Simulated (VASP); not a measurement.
# RbAsF6 (R-3) in VASP: single point with LDA

Aim: the single point of RbAsF6 with LDA.

Program: VASP 6.6.1. These are calculated values, not measurements. Logs are shortened: lines on timing, memory, paths and dates and some standing lists are left out, and cuts for length are marked.

## (1) The cell of the first run

The structure is trigonal, space group R-3 (No. 148). The conventional cell has a = 7.435 Å, b = 7.435 Å, c = 7.428 Å, α = 90.00°, β = 90.00°, γ = 120.00°. Rb (site symmetry -3) has 12 F at 2.94 to 3.05 Å and 2 As at 3.71 Å within 3.9 Å. Within 2.3 Å of As (site symmetry -3) lie 6 F at 1.75 Å. F (site symmetry 1) has 1 As at 1.75 Å within 2.3 Å.

## (2) Single point, LDA

INCAR

```
ALGO = Normal
EDIFF = 1E-6
ENCUT = 600
GGA = CA
GGA_COMPAT = F
ISIF = 2
ISMEAR = -1
LASPH = T
LCHARG = F
LREAL = F
LWAVE = F
NBANDS = 38
NELM = 120
PREC = Accurate
SIGMA = 0.02
```

KPOINTS

```
k-points
0
Gamma
  3 3 3
```

POSCAR

```
RbAsF6
1.0
    3.7174590000      2.1462760000      2.4758800000
   -3.7174590000      2.1462760000      2.4758800000
    0.0000000000     -4.2925520000      2.4758800000
Rb As F
1 1 6
Direct
    0.5000000000      0.5000000000      0.5000000000
    0.0000000000      0.0000000000      0.0000000000
    0.0774150000      0.7120120000      0.7996120000
    0.7996120000      0.0774150000      0.7120120000
    0.2879880000      0.2003880000      0.9225850000
    0.2003880000      0.9225850000      0.2879880000
    0.9225850000      0.2879880000      0.2003880000
    0.7120120000      0.7996120000      0.0774150000
```

Potentials or basis: VASP PAW LDA potentials, release 64 (Rb_sv, As, F).

Run with:

```sh
cat potpaw_LDA.64/Rb_sv/POTCAR potpaw_LDA.64/As/POTCAR potpaw_LDA.64/F/POTCAR > POTCAR
mpirun -np 1 vasp_std > vasp.out
```

OUTCAR:

```text
EDIFF = 1E-6
   ENCUT = 600
   GGA = CA
   ISIF = 2
   ISMEAR = -1
   LASPH = T
   LREAL = F
   NELM = 120
   PREC = Accurate

 ion  position               nearest neighbor table
   1  0.500  0.500  0.500-   4 2.94   6 2.94   3 2.94   7 2.94   5 2.94   8 2.94   3 3.05   7 3.05
                             6 3.05   4 3.05   8 3.05   5 3.05   2 3.71   2 3.71
   2  0.000  0.000  0.000-   3 1.75   7 1.75   6 1.75   4 1.75   5 1.75   8 1.75   1 3.71   1 3.71

   3  0.077  0.712  0.800-   2 1.75   1 2.94   1 3.05
   4  0.800  0.077  0.712-   2 1.75   1 2.94   1 3.05
   5  0.288  0.200  0.923-   2 1.75   1 2.94   1 3.05
   6  0.200  0.923  0.288-   2 1.75   1 2.94   1 3.05
   7  0.923  0.288  0.200-   2 1.75   1 2.94   1 3.05
   8  0.712  0.800  0.077-   2 1.75   1 2.94   1 3.05

  LATTYP: Found a trigonal (rhomboedric) cell.
 ALAT       =     4.9553994652
 COS(alpha) =    -0.1255506190

  Lattice vectors:

 A1 = (   3.7174590000,   2.1462760000,   2.4758800000)
 A2 = (  -3.7174590000,   2.1462760000,   2.4758800000)
 A3 = (   0.0000000000,  -4.2925520000,   2.4758800000)

Analysis of symmetry for initial positions (statically):
=====================================================================
 Subroutine PRICEL returns:
 Original cell was already a primitive cell.

 Routine SETGRP: Setting up the symmetry group for a
 trigonal (rhombohedral) supercell.

 Subroutine GETGRP returns: Found  6 space group operations
 (whereof  6 operations were pure point group operations)
 out of a pool of 12 trial point group operations.

The static configuration has the point symmetry S_6 .

Analysis of symmetry for dynamics (positions and initial velocities):
=====================================================================
 Subroutine PRICEL returns:
 Original cell was already a primitive cell.

 Routine SETGRP: Setting up the symmetry group for a
 trigonal (rhombohedral) supercell.

 Subroutine GETGRP returns: Found  6 space group operations
 (whereof  6 operations were pure point group operations)
 out of a pool of 12 trial point group operations.

The dynamic configuration has the point symmetry S_6 .

 Subroutine INISYM returns: Found  6 space group operations
 (whereof  6 operations are pure point group operations),
 and found     1 'primitive' translations

----------------------------------------------------------------------------------------

                                     Primitive cell

  volume of cell :     118.5257

  direct lattice vectors                    reciprocal lattice vectors
     3.717459000  2.146276000  2.475880000     0.134500475  0.077653884  0.134632265
    -3.717459000  2.146276000  2.475880000    -0.134500475  0.077653884  0.134632265
     0.000000000 -4.292552000  2.475880000     0.000000000 -0.155307767  0.134632265

  length of vectors
     4.955399465  4.955399465  4.955399524     0.205539170  0.205539170  0.205539168

  position of ions in fractional coordinates (direct lattice)
     0.500000000  0.500000000  0.500000000
     0.000000000  0.000000000  0.000000000
     0.077415000  0.712012000  0.799612000
     0.799612000  0.077415000  0.712012000
     0.287988000  0.200388000  0.922585000
     0.200388000  0.922585000  0.287988000
     0.922585000  0.287988000  0.200388000
     0.712012000  0.799612000  0.077415000

  ion indices of the primitive-cell ions
   primitive index   ion index
                 1           1
                 2           2
                 3           3
                 4           4
                 5           5
                 6           6
                 7           7
                 8           8

----------------------------------------------------------------------------------------

 KPOINTS: k-points

Automatic generation of k-mesh.
 Grid dimensions read from file:
 generate k-points for:    3    3    3

 Generating k-lattice:

  Cartesian coordinates                     Fractional coordinates (reciprocal lattice)
     0.044833492  0.025884628  0.044877422     0.333333333  0.000000000  0.000000000
    -0.044833492  0.025884628  0.044877422     0.000000000  0.333333333  0.000000000
     0.000000000 -0.051769256  0.044877422     0.000000000  0.000000000  0.333333333

  Length of vectors
     0.068513057  0.068513057  0.068513056

  Shift w.r.t. Gamma in fractional coordinates (k-lattice)
     0.000000000  0.000000000  0.000000000

 Subroutine IBZKPT returns following result:
 ===========================================

 Found      6 irreducible k-points:

 Following reciprocal coordinates:
            Coordinates               Weight
  0.000000  0.000000  0.000000      1.000000
  0.333333 -0.000000 -0.000000      6.000000
  0.333333  0.333333  0.000000      6.000000
 -0.333333  0.333333  0.000000      6.000000
  0.333333  0.333333  0.333333      2.000000
 -0.333333  0.333333  0.333333      6.000000
   k-points           NKPTS =      6   k-points in BZ     NKDIM =      6   number of bands    NBANDS=     38
   number of dos      NEDOS =    301   number of ions     NIONS =      8
   total plane-waves  NPLWV =  64000
   dimension x,y,z NGX =    40 NGY =   40 NGZ =   40
   dimension x,y,z NGXF=    80 NGYF=   80 NGZF=   80
   ions per type =               1   1   6
   NGX,Y,Z   is equivalent  to a cutoff of  13.42, 13.42, 13.42 a.u.
   NGXF,Y,Z  is equivalent  to a cutoff of  26.84, 26.84, 26.84 a.u.
 SYSTEM =  unknown system
   PREC   = accura    normal or accurate (medium, high low for compatibility)
   ISTART =      0    job   : 0-new  1-cont  2-samecut
   ICHARG =      2    charge: 1-file 2-atom 10-const
   ISPIN  =      1    spin polarized calculation?
   LNONCOLLINEAR =      F non collinear calculations
   LSORBIT =      F    spin-orbit coupling
   LASPH  =      T    aspherical Exc in radial PAW
   ENCUT  =  600.0 eV  44.10 Ry    6.64 a.u.   9.90  9.90  9.90*2*pi/ulx,y,z
   NELM   =    120;   NELMIN=  2; NELMDL= -5     # of ELM steps
   EDIFF  = 0.1E-05   stopping-criterion for ELM
   LREAL  =      F    real-space projection
   EDIFFG = 0.1E-04   stopping-criterion for IOM
   NSW    =      0    number of steps for IOM
   IBRION =     -1    ionic relax: 0-MD 1-quasi-New 2-CG
   NFREE  =      0    steps in history (QN), initial steepest desc. (CG)
   ISIF   =      2    stress and relaxation
   ISYM   =      2    0-nonsym 1-usesym 2-fastsym
   POTIM  = 0.5000    time-step for ionic-motion
   TEBEG  =    0.0;   TEEND  =   0.0 temperature during run
   PSTRESS=    0.0 pullay stress
   NELECT =      56.0000    total number of electrons
   NUPDOWN=      -1.0000    fix difference up-down
   EMIN   =  10.00;   EMAX   =-10.00  energy-range for DOS
   EFERMI =   0.00;   METHOD = LEGACY
   ISMEAR =    -1;   SIGMA  =   0.02  broadening in eV -4-tet -1-fermi 0-gaus
   EFERMI_NEDOS =   21; number of points for ismear=-14 and -15
   IALGO  =     38    algorithm
   IMIX   =      4    mixing-type and parameters
     AMIX     =   0.40;   BMIX     =  1.00
     AMIX_MAG =   1.60;   BMIX_MAG =  1.00
  volume/ion in A,a.u.               =      14.82        99.98
  Fermi-wavevector in a.u.,A,eV,Ry     =   1.275068  2.409529 22.120326  1.625798
  Thomas-Fermi vector in A             =   2.407801
   LORBIT       =      0    0 simple, 1 ext, 2 COOP (PROOUT), +10 PAW based schemes
   GGA     = CA    functional components
   LHFCALC =     F    Hartree Fock is set to
   AEXX    =    0.0000 exact exchange contribution
   IVDW    =     0    specifies the selected vdW correction
   LEPSILON=     F    determine dielectric tensor
   LRPA    =     F    only Hartree local field effects (RPA)
 non-spin polarized calculation
  energy-cutoff  :      600.00
  volume of cell :      118.53
 maximum number of plane-waves:      3975
   NGX = 19   NGY = 19   NGZ = 19

 number of electron      55.9999939 magnetization

 Free energy of the ion-electron system (eV)
  ---------------------------------------------------
  ext. energy  EPLUGINS =         0.00000000
  ---------------------------------------------------
  free energy    TOTEN  =       -39.98826014 eV

  energy without entropy =      -39.98826014  energy(sigma->0) =      -39.98826014

 E-fermi :  -2.6787     XC(G=0):  -9.5603

 val. band max:       -3.1802315823   @ k =   0.0000   0.0000   0.0000
 cond. band min:       2.2288882520   @ k =   0.0000   0.0000   0.0000
 fundamental gap:      5.4091198343
 Fermi energy:        -2.6787366119

 k-point     1 :       0.0000    0.0000    0.0000
  band No.  band energies     occupation
      1     -25.3998      2.00000
      2     -24.5198      2.00000
      3     -23.6031      2.00000
      4     -23.5703      2.00000
      5     -23.5703      2.00000
      6     -22.7914      2.00000
[... 30 lines left out ...]
     37       9.9517      0.00000
     38      10.0567      0.00000

 k-point     2 :       0.3333   -0.0000   -0.0000
  band No.  band energies     occupation
      1     -25.3197      2.00000
      2     -24.6004      2.00000
      3     -23.6190      2.00000
      4     -23.5845      2.00000
      5     -23.5492      2.00000
      6     -22.8085      2.00000
[... 30 lines left out ...]
     37      10.0779      0.00000
     38      10.5447      0.00000

 k-point     3 :       0.3333    0.3333    0.0000
  band No.  band energies     occupation
      1     -25.2639      2.00000
      2     -24.6156      2.00000
      3     -23.6331      2.00000
      4     -23.6262      2.00000
      5     -23.5466      2.00000
      6     -22.8137      2.00000
[... 30 lines left out ...]
     37       9.9804      0.00000
     38      10.1537      0.00000

 k-point     4 :      -0.3333    0.3333    0.0000
  band No.  band energies     occupation
      1     -25.2827      2.00000
      2     -24.5818      2.00000
      3     -23.6575      2.00000
      4     -23.6133      2.00000
      5     -23.5418      2.00000
      6     -22.8234      2.00000
[... 30 lines left out ...]
     37      10.3042      0.00000
     38      10.4188      0.00000

 k-point     5 :       0.3333    0.3333    0.3333
  band No.  band energies     occupation
      1     -25.2305      2.00000
      2     -24.5945      2.00000
      3     -23.6559      2.00000
      4     -23.5964      2.00000
      5     -23.5964      2.00000
      6     -22.8197      2.00000
[... 30 lines left out ...]
     37      10.0411      0.00000
     38      10.2744      0.00000

 k-point     6 :      -0.3333    0.3333    0.3333
  band No.  band energies     occupation
      1     -25.2377      2.00000
      2     -24.5890      2.00000
      3     -23.6633      2.00000
      4     -23.5879      2.00000
      5     -23.5850      2.00000
      6     -22.8338      2.00000
[... 30 lines left out ...]
     37      10.0070      0.00000
     38      10.4657      0.00000

------------------------ aborting loop because EDIFF is reached ----------------------------------------

  FORCE on cell =-STRESS in cart. coord.  units (eV):
  Direction    XX          YY          ZZ          XY          YZ          ZX
  --------------------------------------------------------------------------------------
  -------------------------------------------------------------------------------------
  Total       -1.1694045     -1.1694046     -0.8382792      0.0000000      0.0000000     -0.0000000
  in kB      -15.8074839    -15.8074845    -11.3314814      0.0000001      0.0000000     -0.0000000
  external PRESSURE =     -14.3154833 kB  Pullay stress =       0.0000000 kB

 VOLUME and BASIS-vectors are now :
 -----------------------------------------------------------------------------
  energy-cutoff  :      600.00
  volume of cell :      118.53
      direct lattice vectors                 reciprocal lattice vectors
     3.717459000  2.146276000  2.475880000     0.134500475  0.077653884  0.134632265
    -3.717459000  2.146276000  2.475880000    -0.134500475  0.077653884  0.134632265
     0.000000000 -4.292552000  2.475880000     0.000000000 -0.155307767  0.134632265

 POSITION                                       TOTAL-FORCE (eV/Angst)
 -----------------------------------------------------------------------------------
      0.00000      0.00000      3.71382         0.000000     -0.000000     -0.000000
      0.00000      0.00000      0.00000         0.000000     -0.000000     -0.000000
     -2.35909     -1.73805      3.93427         0.087766      0.038665     -0.099156
      2.68474     -1.17401      3.93427        -0.077368      0.056675     -0.099156
      0.32565     -2.91205      3.49337         0.010399      0.095340      0.099156
     -2.68474      1.17401      3.49337         0.077368     -0.056675      0.099156
      2.35909      1.73805      3.49337        -0.087766     -0.038665      0.099156
     -0.32565      2.91205      3.93427        -0.010399     -0.095340     -0.099156
 -----------------------------------------------------------------------------------
    total drift:                               -0.000000     -0.000000      0.000000

  FREE ENERGIE OF THE ION-ELECTRON SYSTEM (eV)
  ---------------------------------------------------
  free  energy   TOTEN  =       -39.9882601396 eV

  energy  without entropy=      -39.9882601396  energy(sigma->0) =      -39.98826014
```

Wall time 38 s (1 thread of Intel Xeon 8481C, shared host); peak memory 0.2 GiB.

Results:

| Item | Value |
| --- | --- |
| Free energy | -39.9883 eV |
| Pressure | -1.4 GPa |
| Largest force | 0.138 eV/Å |
| Band gap on the k mesh | 5.41 eV |

Forces on the atoms (eV/Å):
```
Rb   0.000  0.000  0.000
As   0.000  0.000  0.000
F    0.088  0.039 -0.099
F   -0.077  0.057 -0.099
F    0.010  0.095  0.099
F    0.077 -0.057  0.099
F   -0.088 -0.039  0.099
F   -0.010 -0.095 -0.099
```

Stress tensor (GPa, compression positive):
```
-1.58  0.00  0.00
 0.00 -1.58  0.00
 0.00  0.00 -1.13
```

Caveat: the k points lie up to 0.43 Å⁻¹ apart.
